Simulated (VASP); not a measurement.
# Na (Im-3m) in VASP: a series of runs, part 4 of 4

VASP 6.6.1.

## Step 6: Relaxation of cell and atoms, PBEsol, target pressure 48 GPa, at which the enthalpy is minimised

This run uses another cell than the first one, of 9.96 Å³/atom.

Input file INCAR:

```
SYSTEM = Na
PREC     = Accurate       ! precision mode
ENCUT    = 500            ! plane-wave cutoff, eV
EDIFF    = 1E-7           ! SCF threshold, eV
ISMEAR   = 0              ! smearing method
SIGMA    = 0.1            ! smearing width, eV
LREAL    = .FALSE.        ! projectors in reciprocal space
LASPH    = .TRUE.         ! aspherical terms in the spheres
NELM     = 120            ! most SCF steps
ALGO     = Normal         ! electronic algorithm
ISIF     = 3              ! what is computed and relaxed
LWAVE    = .FALSE.        ! write WAVECAR
LCHARG   = .FALSE.        ! write CHGCAR
GGA      = PS             ! functional
IBRION   = 2              ! ionic algorithm
NSW      = 70             ! ionic steps
EDIFFG   = -0.004         ! ionic threshold
PSTRESS  = 480.0        
GGA_COMPAT= .FALSE.      
NELMIN   = 4
```

Input file KPOINTS:

```
regular mesh
0
G
  22 22 22
  0 0 0
```

Input file POSCAR:

```
Na
1.0
   -1.3552192683      1.3552192683      1.3552192683
    1.3552192683     -1.3552192683      1.3552192683
    1.3552192683      1.3552192683     -1.3552192683
Na
1
Direct
    0.0000000000      0.0000000000      0.0000000000
```

Potentials or basis: VASP PAW PBE potentials, release 64 (Na_pv).

Command:

```sh
> cat potpaw_PBE.64/Na_pv/POTCAR > POTCAR
> mpirun -np 1 vasp_std > vasp.out
```

OUTCAR:

```text
SYSTEM = Na
   PREC = Accurate
   ENCUT = 500
   EDIFF = 1E-7
   ISMEAR = 0
   LREAL = .FALSE.
   LASPH = .TRUE.
   NELM = 120
   ISIF = 3
   GGA = PS
   IBRION = 2
   NSW = 70
   EDIFFG = -0.004
   PSTRESS = 480.0
   NELMIN = 4

 ion  position               nearest neighbor table
   1  0.000  0.000  0.000-

  LATTYP: Found a body centered cubic cell.
 ALAT       =     2.7104385366

  Lattice vectors:

 A1 = (  -1.3552192683,   1.3552192683,   1.3552192683)
 A2 = (   1.3552192683,  -1.3552192683,   1.3552192683)
 A3 = (   1.3552192683,   1.3552192683,  -1.3552192683)

Analysis of symmetry for initial positions (statically):
=====================================================================
 Subroutine PRICEL returns:
 Original cell was already a primitive cell.

 Routine SETGRP: Setting up the symmetry group for a
 body centered cubic supercell.

 Subroutine GETGRP returns: Found 48 space group operations
 (whereof 48 operations were pure point group operations)
 out of a pool of 48 trial point group operations.

The static configuration has the point symmetry O_h .

Analysis of symmetry for dynamics (positions and initial velocities):
=====================================================================
 Subroutine PRICEL returns:
 Original cell was already a primitive cell.

 Routine SETGRP: Setting up the symmetry group for a
 body centered cubic supercell.

 Subroutine GETGRP returns: Found 48 space group operations
 (whereof 48 operations were pure point group operations)
 out of a pool of 48 trial point group operations.

The dynamic configuration has the point symmetry O_h .

 Subroutine INISYM returns: Found 48 space group operations
 (whereof 48 operations are pure point group operations),
 and found     1 'primitive' translations

----------------------------------------------------------------------------------------

                                     Primitive cell

  volume of cell :       9.9561

  direct lattice vectors                    reciprocal lattice vectors
    -1.355219268  1.355219268  1.355219268     0.000000000  0.368943987  0.368943987
     1.355219268 -1.355219268  1.355219268     0.368943987  0.000000000  0.368943987
     1.355219268  1.355219268 -1.355219268     0.368943987  0.368943987  0.000000000

  length of vectors
     2.347308628  2.347308628  2.347308628     0.521765590  0.521765590  0.521765590

  position of ions in fractional coordinates (direct lattice)
     0.000000000  0.000000000  0.000000000

  ion indices of the primitive-cell ions
   primitive index   ion index
                 1           1

----------------------------------------------------------------------------------------

 KPOINTS: regular mesh

Automatic generation of k-mesh.
 Grid dimensions read from file:
 generate k-points for:   22   22   22

 Generating k-lattice:

  Cartesian coordinates                     Fractional coordinates (reciprocal lattice)
     0.000000000  0.016770181  0.016770181     0.045454545  0.000000000  0.000000000
     0.016770181  0.000000000  0.016770181     0.000000000  0.045454545  0.000000000
     0.016770181  0.016770181  0.000000000     0.000000000  0.000000000  0.045454545

  Length of vectors
     0.023716618  0.023716618  0.023716618

  Shift w.r.t. Gamma in fractional coordinates (k-lattice)
     0.000000000  0.000000000  0.000000000

 Subroutine IBZKPT returns following result:
 ===========================================

 Found    328 irreducible k-points:

 Following reciprocal coordinates:
            Coordinates               Weight
  0.000000  0.000000  0.000000      1.000000
  0.045455  0.000000  0.000000     12.000000
  0.090909  0.000000  0.000000     12.000000
  0.136364  0.000000  0.000000     12.000000
  0.181818  0.000000  0.000000     12.000000
  0.227273  0.000000  0.000000     12.000000
[... 16 lines left out ...]
  0.090909  0.090909  0.000000     24.000000
  0.136364  0.090909 -0.000000     48.000000
 [... further k-points ...]
   k-points           NKPTS =    328   k-points in BZ     NKDIM =    328   number of bands    NBANDS=      7
   number of dos      NEDOS =    301   number of ions     NIONS =      1
   total plane-waves  NPLWV =   5832
   dimension x,y,z NGX =    18 NGY =   18 NGZ =   18
   dimension x,y,z NGXF=    36 NGYF=   36 NGZF=   36
   ions per type =               1
   NGX,Y,Z   is equivalent  to a cutoff of  12.75, 12.75, 12.75 a.u.
   NGXF,Y,Z  is equivalent  to a cutoff of  25.50, 25.50, 25.50 a.u.
 SYSTEM =  Na
   PREC   = accura    normal or accurate (medium, high low for compatibility)
   ISTART =      0    job   : 0-new  1-cont  2-samecut
   ICHARG =      2    charge: 1-file 2-atom 10-const
   ISPIN  =      1    spin polarized calculation?
   LNONCOLLINEAR =      F non collinear calculations
   LSORBIT =      F    spin-orbit coupling
   LASPH  =      T    aspherical Exc in radial PAW
   ENCUT  =  500.0 eV  36.75 Ry    6.06 a.u.   4.28  4.28  4.28*2*pi/ulx,y,z
   NELM   =    120;   NELMIN=  4; NELMDL= -5     # of ELM steps
   EDIFF  = 0.1E-06   stopping-criterion for ELM
   LREAL  =      F    real-space projection
   EDIFFG = -.4E-02   stopping-criterion for IOM
   NSW    =     70    number of steps for IOM
   IBRION =      2    ionic relax: 0-MD 1-quasi-New 2-CG
   NFREE  =      1    steps in history (QN), initial steepest desc. (CG)
   ISIF   =      3    stress and relaxation
   ISYM   =      2    0-nonsym 1-usesym 2-fastsym
   POTIM  = 0.5000    time-step for ionic-motion
   TEBEG  =    0.0;   TEEND  =   0.0 temperature during run
   PSTRESS=  480.0 pullay stress
   NELECT =       7.0000    total number of electrons
   NUPDOWN=      -1.0000    fix difference up-down
   EMIN   =  10.00;   EMAX   =-10.00  energy-range for DOS
   EFERMI =   0.00;   METHOD = LEGACY
   ISMEAR =     0;   SIGMA  =   0.10  broadening in eV -4-tet -1-fermi 0-gaus
   EFERMI_NEDOS =   21; number of points for ismear=-14 and -15
   IALGO  =     38    algorithm
   IMIX   =      4    mixing-type and parameters
     AMIX     =   0.40;   BMIX     =  1.00
     AMIX_MAG =   1.60;   BMIX_MAG =  1.00
  volume/ion in A,a.u.               =       9.96        67.19
  Fermi-wavevector in a.u.,A,eV,Ry     =   1.455720  2.750913 28.832401  2.119122
  Thomas-Fermi vector in A             =   2.572722
   LORBIT       =      0    0 simple, 1 ext, 2 COOP (PROOUT), +10 PAW based schemes
   GGA     = PS    functional components
   LHFCALC =     F    Hartree Fock is set to
   AEXX    =    0.0000 exact exchange contribution
   IVDW    =     0    specifies the selected vdW correction
   LEPSILON=     F    determine dielectric tensor
   LRPA    =     F    only Hartree local field effects (RPA)
 conjugate gradient relaxation of ions
 non-spin polarized calculation
 Gauss-broadening in eV      SIGMA  =   0.10
  energy-cutoff  :      500.00
  volume of cell :        9.96
 maximum number of plane-waves:       261
 NGX is ok and might be reduce to    18

--------------------------------------- Ionic step        1  -------------------------------------------

 number of electron       7.0000009 magnetization

 Free energy of the ion-electron system (eV)
  ---------------------------------------------------
  ext. energy  EPLUGINS =         0.00000000
  ---------------------------------------------------
  free energy    TOTEN  =         1.93846805 eV

  energy without entropy =        1.93958374  energy(sigma->0) =        1.93902590

 E-fermi :   9.0098     XC(G=0): -11.4167

 val. band max:        8.9684267294   @ k =  -0.3636   0.4091   0.1818
 cond. band min:       9.0446835831   @ k =  -0.4091   0.4545   0.0455
 fundamental gap:      0.0762568537
 Fermi energy:         9.0097590537
[... 595 lines left out ...]
  energy  without entropy=        0.1044885374  energy(sigma->0) =        0.10384985

  enthalpy is  TOTEN    =         4.2383589955 eV   P V=        4.1351478343

[... ionic steps 4 to 16 ...]

--------------------------------------- Ionic step       17  -------------------------------------------

 number of electron       6.9999987 magnetization

------------------------ aborting loop because EDIFF is reached ----------------------------------------
[... 69 lines left out ...]
--------------------------------------- Ionic step       19  -------------------------------------------

 number of electron       6.9999987 magnetization

 Free energy of the ion-electron system (eV)
  ---------------------------------------------------
  ext. energy  EPLUGINS =         0.00000000
  ---------------------------------------------------
  free energy    TOTEN  =         0.14175425 eV

  energy without entropy =        0.14302657  energy(sigma->0) =        0.14239041

 E-fermi :   5.5836     XC(G=0):  -9.9194

 val. band max:        5.5738821003   @ k =  -0.3636   0.4091   0.1818
 cond. band min:       5.6009668635   @ k =   0.3182   0.1818   0.0000
 fundamental gap:      0.0270847632
 Fermi energy:         5.5835853930
[... 272 lines left out ...]
  energy  without entropy=        0.1430265737  energy(sigma->0) =        0.14239041

  enthalpy is  TOTEN    =         4.2378166782 eV   P V=        4.0960624273

 reached required accuracy - stopping structural energy minimisation
```

It used 160 s of CPU time on 1 thread of Intel Xeon 8481C, with other jobs on the host.

What came out:

```
Free energy                                                : 0.1418 eV
Relaxed volume                                             : 13.67 Å³/atom
Relaxed cell                                               : a = 2.609 Å, b = 2.609 Å, c = 2.609 Å, α = 109.47°, β = 109.47°, γ = 109.47°
Space group after relaxing (to 0.1 Å)                      : Im-3m (No. 229)
Energy change on relaxing (the run minimises the enthalpy) : -1796.7 meV/atom
Ionic steps                                                : 19
Pressure after relaxing                                    : 48.0 GPa
Band gap on the k mesh                                     : zero (an odd number of electrons rules out a gap without spin polarisation)
```

The path:
| step | energy change (eV) | largest force (eV/Å) | pressure (GPa) | volume (Å³) |
| --- | --- | --- | --- | --- |
| 1 | 0.0000 | 0.0000 | 120.83 | 9.96 |
| 2 | -2.6550 | 0.0000 | 20.34 | 18.00 |
| 3 | -1.8353 | 0.0000 | 46.64 | 13.80 |
| 4 | -1.8036 | 0.0000 | 47.77 | 13.70 |
| 5 | -1.7787 | 0.0000 | 48.66 | 13.61 |
| 6 | -1.7791 | 0.0000 | 48.65 | 13.61 |
| 7 | -1.7802 | 0.0000 | 48.60 | 13.62 |
| 8 | -1.7802 | 0.0000 | 48.61 | 13.62 |
| 9 | -1.7802 | 0.0000 | 48.61 | 13.62 |
| 10 | -1.7803 | 0.0000 | 48.60 | 13.62 |
| 11 | -1.7804 | 0.0000 | 48.60 | 13.62 |
| 12 | -1.7806 | 0.0000 | 48.59 | 13.62 |
| 13 | -1.7810 | 0.0000 | 48.58 | 13.62 |
| 14 | -1.7818 | 0.0000 | 48.55 | 13.62 |
| 15 | -1.7833 | 0.0000 | 48.49 | 13.63 |
| 16 | -1.7865 | 0.0000 | 48.38 | 13.64 |
| 17 | -1.7927 | 0.0000 | 48.15 | 13.66 |
| 18 | -1.8051 | 0.0000 | 47.69 | 13.70 |
| 19 | -1.7967 | 0.0000 | 48.04 | 13.67 |

Final structure:
```
CELL_PARAMETERS angstrom
-1.50635 1.50635 1.50635
1.50635 -1.50635 1.50635
1.50635 1.50635 -1.50635
ATOMIC_POSITIONS crystal
Na 0.00000 0.00000 0.00000
```

Caveat: the cell is relaxed towards a set pressure, so the run minimises the enthalpy, not the energy; the volume moved by over 15 % at a fixed basis, so the end points are rough; the PAW data sets were made with another functional, which shifts forces and pressure a little. Zero-point motion and thermal expansion aren't in these numbers.

## Step 7: Overview

```csv
task,cell,gap on the mesh (eV),pressure (GPa)
single point,"a = 2.023 Å, angles 109.5°, 1 atom",none,404.5
single point,"a = 3.612 Å, angles 109.5°, 1 atom",none,0.0
single point,"a = 2.206 Å, angles 109.5°, 1 atom",none,201.8
relaxation of cell and atoms,"relaxed to 300 GPa from a = 2.206 Å, angles 109.5°, 1 atom",none,300.1
relaxation of cell and atoms,"relaxed to 48 GPa from a = 2.347 Å, angles 109.5°, 1 atom",none,48.0
```

Alike in all rows: level PBEsol; potentials or basis VASP PAW PBE potentials, release 64 (Na_pv); no spin polarisation; k mesh 22 × 22 × 22; cutoff (eV) 500; smearing gaussian 0.1 eV.

Caveats: the PAW data sets were made with another functional, which shifts forces and pressure a little; the cell stands under pressure (at least some runs); the cell is relaxed towards a set pressure, so the run minimises the enthalpy, not the energy (at least some runs); atoms lie so close that the PAW spheres overlap strongly, which falsifies energies and pressures (at least some runs); the volume moved by over 15 % at a fixed basis, so the end points are rough (at least some runs).

Total energies depend on the potentials used, so only differences within one code and one set of settings carry meaning.

The gap in the log of VASP goes by the Fermi energy; the results here count the filled bands.